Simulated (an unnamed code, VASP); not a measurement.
**Ga3Se in VASP and in the unnamed code**

```
Se Ga
1.0
     4.43246    0.00000    0.00000
     0.00000    4.43246    0.00000
     0.00000    0.00000    4.43246
Se Ga
1 3
Direct
  0.00095 0.00236 0.00273
  0.51229 0.49150 0.99960
  0.50638 0.00118 0.49701
  0.00502 0.49849 0.49096
```

Change from the starting cell: atoms moved at random, drawn with an rms of 0.05 Å.

Alike in both runs: task single point; functional PBEsol; k mesh 6 × 6 × 6; occupations fermi-dirac, width 0.05 eV; no spin polarisation.

|  | VASP | unnamed code |
| --- | --- | --- |
| version | VASP 6.6.1 | unnamed code |
| potentials or method | VASP PAW PBE potentials, release 64 (Se, Ga_d) | unnamed-code PAW |
| plane-wave cutoff (eV) | 520 | 420 |
| valence electrons in the cell | 45 | 55 |

The unnamed code gave:

| Item | Value |
| --- | --- |
| gap on the k mesh at the Fermi level (eV) | none |
| pressure (GPa) | -3.6 |
| rms of the force components (eV/Å) | 0.033 |

**Question.** Which values does VASP return?

**Answer.** gap on the k mesh at the Fermi level (eV): none; pressure (GPa): -3.5; rms of the force components (eV/Å): 0.034.

VASP's potentials were made for PBE, not for PBEsol. Atom by atom the forces differ by 0.001 eV/Å (rms over components). A gap of «none» marks a metal or a gap that the smearing closes. VASP's potentials hold 45 valence electrons a cell and the unnamed code's 55, so a difference there can come from the potentials and not from the codes.

Cost of the runs:

|  | VASP | unnamed code |
| --- | --- | --- |
| wall time | not given | 18 s |
| run on | 1 core | 1 thread |
| processor | Intel Xeon Platinum 8488C (Sapphire Rapids) | Intel Xeon at 2.3 GHz |
| launch command | `mpirun -np 1 vasp_std > vasp.out` | `dft run input.yaml --threads 1 --pin off --max-ram 3584MiB --backend cpu --events-out ev --progress --plain --runs-dir out` |

Each time is that of a single run on a host shared with other jobs, which can slow it. A time includes anything else that the run computed. The unnamed code was a development build.
